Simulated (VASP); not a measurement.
# WS2 in VASP: a series of runs

Runs on WS2. Level: r2SCAN. Tasks: single point, relaxation of shape and atoms at fixed volume.

Everything below comes from runs of VASP 6.6.1. Logs are shortened: lines on timing, memory, paths and dates and some standing lists are left out, and cuts for length are marked.

### 1 The cell of the first run

The cell holds a slab with vacuum, 3 atoms: a = 3.182 Å, b = 3.182 Å, c = 16.971 Å, α = 90.00°, β = 90.00°, γ = 120.00°.

### 2 Single point, r2SCAN

File POSCAR:

```
WS2
1.0
    3.1815617317      0.0000000000      0.0000000000
   -1.5907808658      2.7553132833      0.0000000000
    0.0000000000      0.0000000000     16.9714118450
W S
1 2
Direct
    0.0000000000      0.0000000000      0.0000000000
    0.3333333333      0.6666666667      0.9081582127
    0.3333333333      0.6666666667      0.0918417873
```

File INCAR.step1:

```
SYSTEM = WS2
ALGO = Normal ; EDIFF = 1E-4
ENCUT = 520 ; GGA = PE
ISMEAR = 1 ; LASPH = .True.
LCHARG = .False. ; LREAL = .False.
LWAVE = .True. ; NBANDS = 20
NELM = 80 ; PREC = Accurate
SIGMA = 0.1
```

File INCAR.step2:

```
SYSTEM = WS2
ALGO = Normal ; EDIFF = 1E-7
ENCUT = 520 ; ISIF = 2
ISMEAR = 1 ; ISTART = 1
LASPH = .True. ; LCHARG = .False.
LMIXTAU = .True. ; LREAL = .False.
LWAVE = .False. ; METAGGA = R2SCAN
NBANDS = 20 ; NELM = 80
PREC = Accurate ; SIGMA = 0.1
```

File KPOINTS:

```
k-points
0
Gamma
  8 8 2
  0 0 0
```

Potentials or basis: VASP PAW PBE potentials, release 64 (W_sv, S).

Started as:

```bash
$ cat potpaw_PBE.64/W_sv/POTCAR potpaw_PBE.64/S/POTCAR > POTCAR
$ cp INCAR.step1 INCAR
$ mpirun -np 1 vasp_std > vasp.out
$ cp INCAR.step2 INCAR
$ mpirun -np 1 vasp_std > vasp.out
```

OUTCAR:

```text
SYSTEM = WS2
   EDIFF = 1E-7
   ENCUT = 520
   ISIF = 2
   ISMEAR = 1
   ISTART = 1
   LASPH = .True.
   LREAL = .False.
   METAGGA = R2SCAN
   NELM = 80
   PREC = Accurate

 ion  position               nearest neighbor table
   1  0.000  0.000  0.000-   2 2.41   3 2.41   2 2.41   3 2.41   2 2.41   3 2.41
   2  0.333  0.667  0.908-   1 2.41   1 2.41   1 2.41
   3  0.333  0.667  0.092-   1 2.41   1 2.41   1 2.41

  LATTYP: Found a hexagonal cell.
 ALAT       =     3.1815617317
 C/A-ratio  =     5.3343022315

  Lattice vectors:

 A1 = (   3.1815617317,   0.0000000000,   0.0000000000)
 A2 = (  -1.5907808658,   2.7553132833,   0.0000000000)
 A3 = (   0.0000000000,   0.0000000000,  16.9714118450)

Analysis of symmetry for initial positions (statically):
=====================================================================
 Subroutine PRICEL returns:
 Original cell was already a primitive cell.

 Routine SETGRP: Setting up the symmetry group for a
 hexagonal supercell.

 Subroutine GETGRP returns: Found 12 space group operations
 (whereof 12 operations were pure point group operations)
 out of a pool of 24 trial point group operations.

The static configuration has the point symmetry D_3h.

Analysis of symmetry for dynamics (positions and initial velocities):
=====================================================================
 Subroutine PRICEL returns:
 Original cell was already a primitive cell.

 Routine SETGRP: Setting up the symmetry group for a
 hexagonal supercell.

 Subroutine GETGRP returns: Found 12 space group operations
 (whereof 12 operations were pure point group operations)
 out of a pool of 24 trial point group operations.

The dynamic configuration has the point symmetry D_3h.

 Subroutine INISYM returns: Found 12 space group operations
 (whereof 12 operations are pure point group operations),
 and found     1 'primitive' translations

----------------------------------------------------------------------------------------

                                     Primitive cell

  volume of cell :     148.7748

  direct lattice vectors                    reciprocal lattice vectors
     3.181561732  0.000000000  0.000000000     0.314311047  0.181467568  0.000000000
    -1.590780866  2.755313283  0.000000000     0.000000000  0.362935136  0.000000000
     0.000000000  0.000000000 16.971411845     0.000000000  0.000000000  0.058922617

  length of vectors
     3.181561732  3.181561732 16.971411845     0.362935136  0.362935136  0.058922617

  position of ions in fractional coordinates (direct lattice)
     0.000000000  0.000000000  0.000000000
     0.333333333  0.666666667  0.908158213
     0.333333333  0.666666667  0.091841787

  ion indices of the primitive-cell ions
   primitive index   ion index
                 1           1
                 2           2
                 3           3

----------------------------------------------------------------------------------------

 KPOINTS: k-points

Automatic generation of k-mesh.
 Grid dimensions read from file:
 generate k-points for:    8    8    2

 Generating k-lattice:

  Cartesian coordinates                     Fractional coordinates (reciprocal lattice)
     0.039288881  0.022683446  0.000000000     0.125000000  0.000000000  0.000000000
     0.000000000  0.045366892  0.000000000     0.000000000  0.125000000  0.000000000
     0.000000000  0.000000000  0.029461308     0.000000000  0.000000000  0.500000000

  Length of vectors
     0.045366892  0.045366892  0.029461308

  Shift w.r.t. Gamma in fractional coordinates (k-lattice)
     0.000000000  0.000000000  0.000000000

 Subroutine IBZKPT returns following result:
 ===========================================

 Found     20 irreducible k-points:

 Following reciprocal coordinates:
            Coordinates               Weight
  0.000000  0.000000  0.000000      1.000000
  0.125000  0.000000  0.000000      6.000000
  0.250000  0.000000  0.000000      6.000000
  0.375000  0.000000  0.000000      6.000000
  0.500000  0.000000  0.000000      3.000000
  0.125000  0.125000  0.000000      6.000000
[... 12 lines left out ...]
  0.250000  0.250000  0.500000      6.000000
  0.375000  0.250000  0.500000      6.000000
   k-points           NKPTS =     20   k-points in BZ     NKDIM =     20   number of bands    NBANDS=     20
   number of dos      NEDOS =    301   number of ions     NIONS =      3
   total plane-waves  NPLWV =  72576
   dimension x,y,z NGX =    24 NGY =   24 NGZ =  126
   dimension x,y,z NGXF=    48 NGYF=   48 NGZF=  252
   ions per type =               1   2
   NGX,Y,Z   is equivalent  to a cutoff of  12.54, 12.54, 12.34 a.u.
   NGXF,Y,Z  is equivalent  to a cutoff of  25.08, 25.08, 24.69 a.u.
 SYSTEM =  WS2
   PREC   = accura    normal or accurate (medium, high low for compatibility)
   ISTART =      1    job   : 0-new  1-cont  2-samecut
   ICHARG =      0    charge: 1-file 2-atom 10-const
   ISPIN  =      1    spin polarized calculation?
   LNONCOLLINEAR =      F non collinear calculations
   LSORBIT =      F    spin-orbit coupling
   LASPH  =      T    aspherical Exc in radial PAW
   ENCUT  =  520.0 eV  38.22 Ry    6.18 a.u.   5.92  5.92 31.56*2*pi/ulx,y,z
   NELM   =     80;   NELMIN=  2; NELMDL=  0     # of ELM steps
   EDIFF  = 0.1E-06   stopping-criterion for ELM
   LREAL  =      F    real-space projection
   EDIFFG = 0.1E-05   stopping-criterion for IOM
   NSW    =      0    number of steps for IOM
   IBRION =     -1    ionic relax: 0-MD 1-quasi-New 2-CG
   NFREE  =      0    steps in history (QN), initial steepest desc. (CG)
   ISIF   =      2    stress and relaxation
   ISYM   =      2    0-nonsym 1-usesym 2-fastsym
   POTIM  = 0.5000    time-step for ionic-motion
   TEBEG  =    0.0;   TEEND  =   0.0 temperature during run
   PSTRESS=    0.0 pullay stress
   NELECT =      26.0000    total number of electrons
   NUPDOWN=      -1.0000    fix difference up-down
   EMIN   =  10.00;   EMAX   =-10.00  energy-range for DOS
   EFERMI =   0.00;   METHOD = LEGACY
   ISMEAR =     1;   SIGMA  =   0.10  broadening in eV -4-tet -1-fermi 0-gaus
   EFERMI_NEDOS =   21; number of points for ismear=-14 and -15
   IALGO  =     38    algorithm
   IMIX   =      4    mixing-type and parameters
     AMIX     =   0.40;   BMIX     =  1.00
     AMIX_MAG =   1.60;   BMIX_MAG =  1.00
  volume/ion in A,a.u.               =      49.59       334.66
  Fermi-wavevector in a.u.,A,eV,Ry     =   0.915285  1.729637 11.398226  0.837746
  Thomas-Fermi vector in A             =   2.040009
   LORBIT       =      0    0 simple, 1 ext, 2 COOP (PROOUT), +10 PAW based schemes
   METAGGA = R2SCAN    functional components
   LHFCALC =     F    Hartree Fock is set to
   AEXX    =    0.0000 exact exchange contribution
   IVDW    =     0    specifies the selected vdW correction
   LEPSILON=     F    determine dielectric tensor
   LRPA    =     F    only Hartree local field effects (RPA)
 non-spin polarized calculation
 Methfessel and Paxton  Order N= 1 SIGMA  =   0.10
  energy-cutoff  :      520.00
  volume of cell :      148.77
 maximum number of plane-waves:      4044
 NGX is ok and might be reduce to    24
   NGX = 11   NGY = 11   NGZ = 63

 number of electron      25.9999998 magnetization

 Free energy of the ion-electron system (eV)
  ---------------------------------------------------
  ext. energy  EPLUGINS =         0.00000000
  ---------------------------------------------------
  free energy    TOTEN  =       -70.04069374 eV

  energy without entropy =      -70.04081796  energy(sigma->0) =      -70.04073515

 E-fermi :  -1.3057     XC(G=0):  -4.5878

 val. band max:       -1.3875860567   @ k =   0.0000   0.0000   0.5000
 cond. band min:       0.7975033597   @ k =   0.3750   0.2500   0.5000
 fundamental gap:      2.1850894164
 Fermi energy:        -1.3057427554

 k-point     1 :       0.0000    0.0000    0.0000
  band No.  band energies     occupation
      1     -77.3604      2.00000
      2     -40.9479      2.00000
      3     -40.7948      2.00000
      4     -40.7948      2.00000
      5     -16.8894      2.00000
      6     -15.1485      2.00000
[... 12 lines left out ...]
     19       4.6544      0.00000
     20       4.7668      0.00000

 k-point     2 :       0.1250    0.0000    0.0000
  band No.  band energies     occupation
      1     -77.3576      2.00000
      2     -40.9380      2.00000
      3     -40.8483      2.00000
      4     -40.8072      2.00000
      5     -16.6256      2.00000
      6     -15.0552      2.00000
[... 12 lines left out ...]
     19       5.0723      0.00000
     20       5.5080      0.00000

 k-point     3 :       0.2500    0.0000    0.0000
  band No.  band energies     occupation
      1     -77.3508      2.00000
      2     -40.9755      2.00000
      3     -40.9141      2.00000
      4     -40.8370      2.00000
      5     -15.9284      2.00000
      6     -14.8116      2.00000
[... 12 lines left out ...]
     19       5.9132      0.00000
     20       6.4521      0.00000

 k-point     4 :       0.3750    0.0000    0.0000
  band No.  band energies     occupation
      1     -77.3441      2.00000
      2     -41.1001      2.00000
      3     -40.8901      2.00000
      4     -40.8666      2.00000
      5     -15.1006      2.00000
      6     -14.5347      2.00000
[... 12 lines left out ...]
     19       6.6605      0.00000
     20       6.6656      0.00000

 k-point     5 :       0.5000    0.0000    0.0000
  band No.  band energies     occupation
      1     -77.3413      2.00000
      2     -41.1510      2.00000
      3     -40.8801      2.00000
      4     -40.8788      2.00000
      5     -14.6938      2.00000
      6     -14.4072      2.00000
[... 12 lines left out ...]
     19       6.8075      0.00000
     20       7.1545      0.00000

 k-point     6 :       0.1250    0.1250    0.0000
  band No.  band energies     occupation
      1     -77.3528      2.00000
      2     -40.9327      2.00000
      3     -40.9211      2.00000
      4     -40.8342      2.00000
      5     -16.1434      2.00000
      6     -14.8852      2.00000
[... 12 lines left out ...]
     19       5.6597      0.00000
     20       6.4339      0.00000

 k-point     7 :       0.2500    0.1250    0.0000
  band No.  band energies     occupation
      1     -77.3460      2.00000
      2     -41.0456      2.00000
      3     -40.8972      2.00000
      4     -40.8769      2.00000
      5     -15.3660      2.00000
      6     -14.6145      2.00000
[... 12 lines left out ...]
     19       6.6734      0.00000
     20       6.6740      0.00000
[... 185 lines left out ...]
 k-point    16 :       0.1250    0.1250    0.5000
  band No.  band energies     occupation
      1     -77.3528      2.00000
      2     -40.9327      2.00000
      3     -40.9211      2.00000
      4     -40.8342      2.00000
      5     -16.1434      2.00000
      6     -14.8852      2.00000
[... 12 lines left out ...]
     19       5.5495      0.00000
     20       6.6866      0.00000

 k-point    17 :       0.2500    0.1250    0.5000
  band No.  band energies     occupation
      1     -77.3460      2.00000
      2     -41.0456      2.00000
      3     -40.8972      2.00000
      4     -40.8769      2.00000
      5     -15.3659      2.00000
      6     -14.6145      2.00000
[... 12 lines left out ...]
     19       6.4734      0.00000
     20       6.7229      0.00000

 k-point    18 :       0.3750    0.1250    0.5000
  band No.  band energies     occupation
      1     -77.3413      2.00000
      2     -41.1235      2.00000
      3     -40.9075      2.00000
      4     -40.8802      2.00000
      5     -14.7090      2.00000
      6     -14.3943      2.00000
[... 12 lines left out ...]
     19       7.4469      0.00000
     20       7.5760      0.00000

 k-point    19 :       0.2500    0.2500    0.5000
  band No.  band energies     occupation
      1     -77.3412      2.00000
      2     -41.0855      2.00000
      3     -40.9467      2.00000
      4     -40.8802      2.00000
      5     -14.7239      2.00000
      6     -14.3812      2.00000
[... 12 lines left out ...]
     19       7.1304      0.00000
     20       7.7166      0.00000

 k-point    20 :       0.3750    0.2500    0.5000
  band No.  band energies     occupation
      1     -77.3393      2.00000
      2     -41.0895      2.00000
      3     -40.9880      2.00000
      4     -40.8731      2.00000
      5     -14.4270      2.00000
      6     -14.2702      2.00000
[... 12 lines left out ...]
     19       6.7679      0.00000
     20       8.5124      0.00000

------------------------ aborting loop because EDIFF is reached ----------------------------------------

  FORCE on cell =-STRESS in cart. coord.  units (eV):
  Direction    XX          YY          ZZ          XY          YZ          ZX
  --------------------------------------------------------------------------------------
  -------------------------------------------------------------------------------------
  Total        0.0678069      0.0678069      0.0619148      0.0000000     -0.0000000     -0.0000000
  in kB        0.7302220      0.7302220      0.6667694      0.0000000     -0.0000000     -0.0000000
  external PRESSURE =       0.7090711 kB  Pullay stress =       0.0000000 kB

 VOLUME and BASIS-vectors are now :
 -----------------------------------------------------------------------------
  energy-cutoff  :      520.00
  volume of cell :      148.77
      direct lattice vectors                 reciprocal lattice vectors
     3.181561732  0.000000000  0.000000000     0.314311047  0.181467568  0.000000000
    -1.590780866  2.755313283  0.000000000     0.000000000  0.362935136  0.000000000
     0.000000000  0.000000000 16.971411845     0.000000000  0.000000000  0.058922617

 POSITION                                       TOTAL-FORCE (eV/Angst)
 -----------------------------------------------------------------------------------
      0.00000      0.00000      0.00000        -0.000000      0.000000      0.000000
     -0.00000      1.83688     15.41273         0.000000     -0.000000     -0.027300
     -0.00000      1.83688      1.55868        -0.000000      0.000000      0.027300
 -----------------------------------------------------------------------------------
    total drift:                                0.000001     -0.000000     -0.000000

  FREE ENERGIE OF THE ION-ELECTRON SYSTEM (eV)
  ---------------------------------------------------
  free  energy   TOTEN  =       -70.0406937450 eV

  energy  without entropy=      -70.0408179643  energy(sigma->0) =      -70.04073515
```

Run time: 2.2 min. Hardware: 1 thread of Intel Xeon 6975P-C (Granite Rapids), shared host; peak memory 0.3 GiB.

What came out:

- Free energy: -70.0407 eV
- Largest force: 0.027 eV/Å
- Band gap on the k mesh: 2.19 eV (least direct gap 2.40 eV)

Forces in eV/Å, atoms in the order of the input:
```
W    0.000  0.000  0.000
S    0.000  0.000 -0.027
S    0.000  0.000  0.027
```

Caveat: the PAW data sets were made with another functional, which shifts forces and pressure a little; spin-orbit coupling is left out, which moves the levels of the heavy elements.

### 3 Single point, r2SCAN

File POSCAR:

```
WS2
1.0
    3.1815617195      0.0000000000      0.0000000000
   -1.5907808598      2.7553132728      0.0000000000
    0.0000000000      0.0000000000     16.9714119746
W S
1 2
Direct
    0.0000000000      0.0000000000      0.0000000000
    0.3333333333      0.6666666667      0.9081582135
    0.3333333333      0.6666666667      0.0918417865
```

File INCAR.step1:

```
SYSTEM = WS2
  ALGO = Normal
  EDIFF = 1E-4
  ENCUT = 520
  GGA = PE
  ISMEAR = 1
  LASPH = .True.
  LCHARG = .False.
  LREAL = .False.
  LWAVE = .True.
  NBANDS = 20
  NELM = 60
  PREC = Accurate
  SIGMA = 0.1
```

File INCAR.step2:

```
SYSTEM = WS2
  ALGO = Normal
  EDIFF = 1E-7
  ENCUT = 520
  ISIF = 2
  ISMEAR = 1
  ISTART = 1
  LASPH = .True.
  LCHARG = .False.
  LMIXTAU = .True.
  LREAL = .False.
  LWAVE = .False.
  METAGGA = R2SCAN
  NBANDS = 20
  NELM = 60
  PREC = Accurate
  SIGMA = 0.1
```

KPOINTS is that of step 2.

Potentials or basis: VASP PAW PBE potentials, release 64 (W_sv, S).

Started as:

```bash
$ cat potpaw_PBE.64/W_sv/POTCAR potpaw_PBE.64/S/POTCAR > POTCAR
$ cp INCAR.step1 INCAR
$ mpirun -np 1 vasp_std > vasp.out
$ cp INCAR.step2 INCAR
$ mpirun -np 1 vasp_std > vasp.out
```

It took 2.3 min on 1 thread of Intel Xeon 6975P-C (Granite Rapids), shared host; peak memory 0.3 GiB.

The run converged. Its results:

| Item | Value |
| --- | --- |
| Free energy | -70.0407 eV |
| Largest force | 0.027 eV/Å |
| Band gap on the k mesh | 2.19 eV (least direct gap 2.40 eV) |

Forces on the atoms (eV/Å):
```
W    0.000  0.000  0.000
S    0.000  0.000 -0.027
S    0.000  0.000  0.027
```

Levels at points of the mesh, in eV from the valence-band top:
| k point | band 9 | band 10 | band 11 | band 12 | band 13 | band 14 | band 15 | band 16 | band 17 | band 18 |
| --- | --- | --- | --- | --- | --- | --- | --- | --- | --- | --- |
| (0.00, 0.00, 0.00) | -3.07 | -2.23 | -1.79 | -1.79 | 0.00 | 3.07 | 3.07 | 3.23 | 3.23 | 5.58 |
| (0.50, 0.00, 0.00) | -4.65 | -3.64 | -2.27 | -1.44 | -0.99 | 3.00 | 3.47 | 4.41 | 5.00 | 5.54 |
| (0.00, 0.00, 0.50) | -3.07 | -2.23 | -1.79 | -1.79 | 0.00 | 3.07 | 3.07 | 3.23 | 3.23 | 5.65 |
| (0.50, 0.00, 0.50) | -4.65 | -3.64 | -2.27 | -1.44 | -0.99 | 3.00 | 3.47 | 4.41 | 5.00 | 5.54 |

Caveat: the PAW data sets were made with another functional, which shifts forces and pressure a little; spin-orbit coupling is left out, which moves the levels of the heavy elements.

### 4 Relaxation of shape and atoms at fixed volume, r2SCAN

File POSCAR:

```
WS2
1.0
    3.1835163600      0.0000000000      0.0000000000
   -1.5917581800      2.7570060411      0.0000000000
    0.0000000000      0.0000000000     16.9505778900
W S
1 2
Direct
    0.0000000000      0.0000000000      0.0000000000
    0.3333333333      0.6666666667      0.9079994900
    0.3333333333      0.6666666667      0.0920005100
```

File INCAR.step1:

```
SYSTEM = WS2
PREC = Accurate
ENCUT = 600
ISMEAR = 1
SIGMA = 0.1
LREAL = .False.
LASPH = .True.
NELM = 60
GGA = PE
ALGO = Normal
EDIFF = 1E-4
LWAVE = .True.
LCHARG = .False.
```

File INCAR.step2:

```
SYSTEM = WS2
PREC = Accurate
ENCUT = 600
EDIFF = 1E-7
ISMEAR = 1
SIGMA = 0.1
LREAL = .False.
LASPH = .True.
NELM = 60
ALGO = Normal
ISIF = 4
LWAVE = .False.
LCHARG = .False.
METAGGA = R2SCAN
LMIXTAU = .True.
IBRION = 2
NSW = 80
EDIFFG = -0.01
ISTART = 1
```

File KPOINTS:

```
regular mesh
0
Gamma
  8 8 2
  0 0 0
```

Started as:

```bash
$ cat potpaw_PBE.64/W_sv/POTCAR potpaw_PBE.64/S/POTCAR > POTCAR
$ cp INCAR.step1 INCAR
$ mpirun -np 1 vasp_std > vasp.out
$ cp INCAR.step2 INCAR
$ mpirun -np 1 vasp_std > vasp.out
```

Wall time 3.9 min (1 thread of Intel Xeon 6975P-C (Granite Rapids), shared host); peak memory 0.38 GiB.

The run converged. Its results:

```yaml
Free_energy: -70.0419 eV
Band_gap_on_the_k_mesh: 2.18 eV (least direct gap 2.39 eV)
```

Final structure:
```
W S
1.0
     3.18352    0.00000    0.00000
    -1.59176    2.75701    0.00000
     0.00000    0.00000   16.95058
W S
1 2
Cartesian
  0.0000 0.0000 0.0000
  0.0000 1.8380 15.3911
  0.0000 1.8380 1.5595
```

Levels at points of the mesh, in eV from the valence-band top:
| k point | band 9 | band 10 | band 11 | band 12 | band 13 | band 14 | band 15 | band 16 | band 17 |
| --- | --- | --- | --- | --- | --- | --- | --- | --- | --- |
| (0.00, 0.00, 0.00) | -3.07 | -2.22 | -1.79 | -1.79 | 0.00 | 3.06 | 3.06 | 3.22 | 3.22 |
| (0.50, 0.00, 0.00) | -4.65 | -3.64 | -2.27 | -1.44 | -0.99 | 2.99 | 3.46 | 4.40 | 4.99 |
| (0.00, 0.00, 0.50) | -3.07 | -2.22 | -1.79 | -1.79 | 0.00 | 3.06 | 3.06 | 3.22 | 3.22 |
| (0.50, 0.00, 0.50) | -4.65 | -3.64 | -2.27 | -1.44 | -0.99 | 2.99 | 3.46 | 4.40 | 4.99 |

Caveat: the relaxation stopped at its first step, so nothing moved; the PAW data sets were made with another functional, which shifts forces and pressure a little; spin-orbit coupling is left out, which moves the levels of the heavy elements.
